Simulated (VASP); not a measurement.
# MgSe (F-43m) in VASP: single point with PBEsol

Aim: the single point of MgSe with PBEsol.

Program: VASP 6.6.1. These are calculated values, not measurements. Logs are shortened: lines on timing, memory, paths and dates and some standing lists are left out, and cuts for length are marked.

## 1. The cell of the first run

It takes space group F-43m (No. 216, cubic). Conventional cell: a = 5.937 Å, b = 5.937 Å, c = 5.937 Å, α = 90.00°, β = 90.00°, γ = 90.00°. Within 3.4 Å of Mg (site symmetry -43m) lie 4 Se at 2.57 Å. Within 3.4 Å of Se (site symmetry -43m) lie 4 Mg at 2.57 Å.

## 2. Single point, PBEsol

The input, INCAR:

```
PREC = Accurate
ENCUT = 600
EDIFF = 1E-6
ISMEAR = 0
SIGMA = 0.02
LREAL = False
LASPH = True
NELM = 120
ALGO = Normal
ISIF = 2
LWAVE = False
LCHARG = False
GGA = PS
NBANDS = 11
GGA_COMPAT = False
```

The input, KPOINTS:

```
regular mesh
0
Gamma
  8 8 8
```

The input, POSCAR:

```
MgSe
1.0
    0.0000000000      2.9684320556      2.9684320556
    2.9684320556      0.0000000000      2.9684320556
    2.9684320556      2.9684320556      0.0000000000
Mg Se
1 1
Direct
    0.0000000000      0.0000000000      0.0000000000
    0.2500000000      0.2500000000      0.2500000000
```

Potentials or basis: VASP PAW PBE potentials, release 64 (Mg, Se).

Command:

```sh
$ cat potpaw_PBE.64/Mg/POTCAR potpaw_PBE.64/Se/POTCAR > POTCAR
$ mpirun -np 1 vasp_std > vasp.out
```

OUTCAR:

```text
PREC = Accurate
   ENCUT = 600
   EDIFF = 1E-6
   ISMEAR = 0
   LREAL = False
   LASPH = True
   NELM = 120
   ISIF = 2
   GGA = PS

 ion  position               nearest neighbor table
   1  0.000  0.000  0.000-   2 2.57   2 2.57   2 2.57   2 2.57
   2  0.250  0.250  0.250-   1 2.57   1 2.57   1 2.57   1 2.57

  LATTYP: Found a face centered cubic cell.
 ALAT       =     5.9368641112

  Lattice vectors:

 A1 = (   0.0000000000,   2.9684320556,   2.9684320556)
 A2 = (   2.9684320556,   0.0000000000,   2.9684320556)
 A3 = (   2.9684320556,   2.9684320556,   0.0000000000)

Analysis of symmetry for initial positions (statically):
=====================================================================
 Subroutine PRICEL returns:
 Original cell was already a primitive cell.

 Routine SETGRP: Setting up the symmetry group for a
 face centered cubic supercell.

 Subroutine GETGRP returns: Found 24 space group operations
 (whereof 24 operations were pure point group operations)
 out of a pool of 48 trial point group operations.

The static configuration has the point symmetry T_d .

Analysis of symmetry for dynamics (positions and initial velocities):
=====================================================================
 Subroutine PRICEL returns:
 Original cell was already a primitive cell.

 Routine SETGRP: Setting up the symmetry group for a
 face centered cubic supercell.

 Subroutine GETGRP returns: Found 24 space group operations
 (whereof 24 operations were pure point group operations)
 out of a pool of 48 trial point group operations.

The dynamic configuration has the point symmetry T_d .

 Subroutine INISYM returns: Found 24 space group operations
 (whereof 24 operations are pure point group operations),
 and found     1 'primitive' translations

----------------------------------------------------------------------------------------

                                     Primitive cell

  volume of cell :      52.3132

  direct lattice vectors                    reciprocal lattice vectors
     0.000000000  2.968432056  2.968432056    -0.168439092  0.168439092  0.168439092
     2.968432056  0.000000000  2.968432056     0.168439092 -0.168439092  0.168439092
     2.968432056  2.968432056  0.000000000     0.168439092  0.168439092 -0.168439092

  length of vectors
     4.197996872  4.197996872  4.197996872     0.291745065  0.291745065  0.291745065

  position of ions in fractional coordinates (direct lattice)
     0.000000000  0.000000000  0.000000000
     0.250000000  0.250000000  0.250000000

  ion indices of the primitive-cell ions
   primitive index   ion index
                 1           1
                 2           2

----------------------------------------------------------------------------------------

 KPOINTS: regular mesh

Automatic generation of k-mesh.
 Grid dimensions read from file:
 generate k-points for:    8    8    8

 Generating k-lattice:

  Cartesian coordinates                     Fractional coordinates (reciprocal lattice)
    -0.021054886  0.021054886  0.021054886     0.125000000  0.000000000  0.000000000
     0.021054886 -0.021054886  0.021054886     0.000000000  0.125000000  0.000000000
     0.021054886  0.021054886 -0.021054886     0.000000000  0.000000000  0.125000000

  Length of vectors
     0.036468133  0.036468133  0.036468133

  Shift w.r.t. Gamma in fractional coordinates (k-lattice)
     0.000000000  0.000000000  0.000000000

 Subroutine IBZKPT returns following result:
 ===========================================

 Found     29 irreducible k-points:

 Following reciprocal coordinates:
            Coordinates               Weight
  0.000000  0.000000  0.000000      1.000000
  0.125000  0.000000  0.000000      8.000000
  0.250000  0.000000  0.000000      8.000000
  0.375000  0.000000  0.000000      8.000000
  0.500000  0.000000  0.000000      4.000000
  0.125000  0.125000  0.000000      6.000000
[... 16 lines left out ...]
  0.500000  0.250000  0.125000     48.000000
 -0.375000  0.250000  0.125000     24.000000
 [... further k-points ...]
   k-points           NKPTS =     29   k-points in BZ     NKDIM =     29   number of bands    NBANDS=     11
   number of dos      NEDOS =    301   number of ions     NIONS =      2
   total plane-waves  NPLWV =  46656
   dimension x,y,z NGX =    36 NGY =   36 NGZ =   36
   dimension x,y,z NGXF=    72 NGYF=   72 NGZF=   72
   ions per type =               1   1
   NGX,Y,Z   is equivalent  to a cutoff of  14.26, 14.26, 14.26 a.u.
   NGXF,Y,Z  is equivalent  to a cutoff of  28.51, 28.51, 28.51 a.u.
 SYSTEM =  unknown system
   PREC   = accura    normal or accurate (medium, high low for compatibility)
   ISTART =      0    job   : 0-new  1-cont  2-samecut
   ICHARG =      2    charge: 1-file 2-atom 10-const
   ISPIN  =      1    spin polarized calculation?
   LNONCOLLINEAR =      F non collinear calculations
   LSORBIT =      F    spin-orbit coupling
   LASPH  =      T    aspherical Exc in radial PAW
   ENCUT  =  600.0 eV  44.10 Ry    6.64 a.u.   8.38  8.38  8.38*2*pi/ulx,y,z
   NELM   =    120;   NELMIN=  2; NELMDL= -5     # of ELM steps
   EDIFF  = 0.1E-05   stopping-criterion for ELM
   LREAL  =      F    real-space projection
   EDIFFG = 0.1E-04   stopping-criterion for IOM
   NSW    =      0    number of steps for IOM
   IBRION =     -1    ionic relax: 0-MD 1-quasi-New 2-CG
   NFREE  =      0    steps in history (QN), initial steepest desc. (CG)
   ISIF   =      2    stress and relaxation
   ISYM   =      2    0-nonsym 1-usesym 2-fastsym
   POTIM  = 0.5000    time-step for ionic-motion
   TEBEG  =    0.0;   TEEND  =   0.0 temperature during run
   PSTRESS=    0.0 pullay stress
   NELECT =       8.0000    total number of electrons
   NUPDOWN=      -1.0000    fix difference up-down
   EMIN   =  10.00;   EMAX   =-10.00  energy-range for DOS
   EFERMI =   0.00;   METHOD = LEGACY
   ISMEAR =     0;   SIGMA  =   0.02  broadening in eV -4-tet -1-fermi 0-gaus
   EFERMI_NEDOS =   21; number of points for ismear=-14 and -15
   IALGO  =     38    algorithm
   IMIX   =      4    mixing-type and parameters
     AMIX     =   0.40;   BMIX     =  1.00
     AMIX_MAG =   1.60;   BMIX_MAG =  1.00
  volume/ion in A,a.u.               =      26.16       176.51
  Fermi-wavevector in a.u.,A,eV,Ry     =   0.875456  1.654372 10.427824  0.766423
  Thomas-Fermi vector in A             =   1.995129
   LORBIT       =      0    0 simple, 1 ext, 2 COOP (PROOUT), +10 PAW based schemes
   GGA     = PS    functional components
   LHFCALC =     F    Hartree Fock is set to
   AEXX    =    0.0000 exact exchange contribution
   IVDW    =     0    specifies the selected vdW correction
   LEPSILON=     F    determine dielectric tensor
   LRPA    =     F    only Hartree local field effects (RPA)
 non-spin polarized calculation
 Gauss-broadening in eV      SIGMA  =   0.02
  energy-cutoff  :      600.00
  volume of cell :       52.31
 maximum number of plane-waves:      1807
 NGX is ok and might be reduce to    36
   NGX = 17   NGY = 17   NGZ = 17

 number of electron       8.0000000 magnetization

 Free energy of the ion-electron system (eV)
  ---------------------------------------------------
  ext. energy  EPLUGINS =         0.00000000
  ---------------------------------------------------
  free energy    TOTEN  =        -8.00604603 eV

  energy without entropy =       -8.00604603  energy(sigma->0) =       -8.00604603

 E-fermi :   0.7133     XC(G=0):  -8.3733

 val. band max:        0.6099504304   @ k =   0.0000   0.0000   0.0000
 cond. band min:       3.1324201957   @ k =   0.0000   0.0000   0.0000
 fundamental gap:      2.5224697653
 Fermi energy:         0.7132784111

 k-point     1 :       0.0000    0.0000    0.0000
  band No.  band energies     occupation
      1     -11.0303      2.00000
      2       0.6100      2.00000
      3       0.6100      2.00000
      4       0.6100      2.00000
      5       3.1324      0.00000
      6       7.6793      0.00000
      7       7.6793      0.00000
      8       7.6793      0.00000
      9      10.8690      0.00000
     10      10.8690      0.00000
     11      12.1808      0.00000

 k-point     2 :       0.1250    0.0000    0.0000
  band No.  band energies     occupation
      1     -10.9562      2.00000
      2      -0.1859      2.00000
      3       0.5488      2.00000
      4       0.5488      2.00000
      5       3.8901      0.00000
      6       7.5071      0.00000
      7       7.8551      0.00000
      8       7.8551      0.00000
      9      10.3051      0.00000
     10      10.3051      0.00000
     11      12.1439      0.00000

 k-point     3 :       0.2500    0.0000    0.0000
  band No.  band energies     occupation
      1     -10.7660      2.00000
      2      -1.4040      2.00000
      3       0.4118      2.00000
      4       0.4118      2.00000
      5       4.6991      0.00000
      6       7.7041      0.00000
      7       7.9311      0.00000
      8       7.9311      0.00000
      9      10.2831      0.00000
     10      10.2831      0.00000
     11      11.3349      0.00000

 k-point     4 :       0.3750    0.0000    0.0000
  band No.  band energies     occupation
      1     -10.5562      2.00000
      2      -2.3149      2.00000
      3       0.2877      2.00000
      4       0.2877      2.00000
      5       4.8000      0.00000
      6       7.6271      0.00000
      7       7.6271      0.00000
      8       8.4127      0.00000
      9      11.3692      0.00000
     10      11.5390      0.00000
     11      11.5390      0.00000
[... 239 lines left out ...]
 k-point    22 :       0.3750    0.2500    0.1250
  band No.  band energies     occupation
      1     -10.6193      2.00000
      2      -1.6204      2.00000
      3      -0.3195      2.00000
      4       0.1836      2.00000
      5       5.6170      0.00000
      6       6.6409      0.00000
      7       7.4774      0.00000
      8       8.9723      0.00000
      9       9.6199      0.00000
     10      12.1805      0.00000
     11      13.7715      0.00000

 k-point    23 :       0.5000    0.2500    0.1250
  band No.  band energies     occupation
      1     -10.4458      2.00000
      2      -2.1100      2.00000
      3      -0.6937      2.00000
      4      -0.0084      2.00000
      5       5.8915      0.00000
      6       6.5792      0.00000
      7       7.7877      0.00000
      8       8.9196      0.00000
      9      10.6696      0.00000
     10      12.7554      0.00000
     11      13.6998      0.00000

 k-point    24 :      -0.3750    0.2500    0.1250
  band No.  band energies     occupation
      1     -10.3695      2.00000
      2      -2.3166      2.00000
      3      -0.8066      2.00000
      4      -0.1093      2.00000
      5       5.9561      0.00000
      6       6.3334      0.00000
      7       8.6522      0.00000
      8       8.8735      0.00000
      9      10.8105      0.00000
     10      12.4274      0.00000
     11      14.0034      0.00000

 [... further k-points ...]

------------------------ aborting loop because EDIFF is reached ----------------------------------------

  FORCE on cell =-STRESS in cart. coord.  units (eV):
  Direction    XX          YY          ZZ          XY          YZ          ZX
  --------------------------------------------------------------------------------------
  -------------------------------------------------------------------------------------
  Total        0.0009337      0.0009337      0.0009337      0.0000000      0.0000000      0.0000000
  in kB        0.0285968      0.0285968      0.0285968      0.0000000      0.0000000      0.0000000
  external PRESSURE =       0.0285968 kB  Pullay stress =       0.0000000 kB

 VOLUME and BASIS-vectors are now :
 -----------------------------------------------------------------------------
  energy-cutoff  :      600.00
  volume of cell :       52.31
      direct lattice vectors                 reciprocal lattice vectors
     0.000000000  2.968432056  2.968432056    -0.168439092  0.168439092  0.168439092
     2.968432056  0.000000000  2.968432056     0.168439092 -0.168439092  0.168439092
     2.968432056  2.968432056  0.000000000     0.168439092  0.168439092 -0.168439092

 POSITION                                       TOTAL-FORCE (eV/Angst)
 -----------------------------------------------------------------------------------
      0.00000      0.00000      0.00000        -0.000000     -0.000000     -0.000000
      1.48422      1.48422      1.48422         0.000000      0.000000      0.000000
 -----------------------------------------------------------------------------------
    total drift:                                0.000000      0.000000      0.000000

  FREE ENERGIE OF THE ION-ELECTRON SYSTEM (eV)
  ---------------------------------------------------
  free  energy   TOTEN  =        -8.0060460278 eV

  energy  without entropy=       -8.0060460278  energy(sigma->0) =       -8.00604603
```

It took 25 s on 1 thread of Intel Xeon Platinum 8488C (Sapphire Rapids), shared host; peak memory 0.2 GiB.

What came out:

| Quantity | Value |
| --- | --- |
| Free energy | -8.0060 eV |
| Pressure | 0.0 GPa |
| Band gap on the k mesh | 2.52 eV |

Caveat: the PAW data sets were made with another functional, which shifts forces and pressure a little.
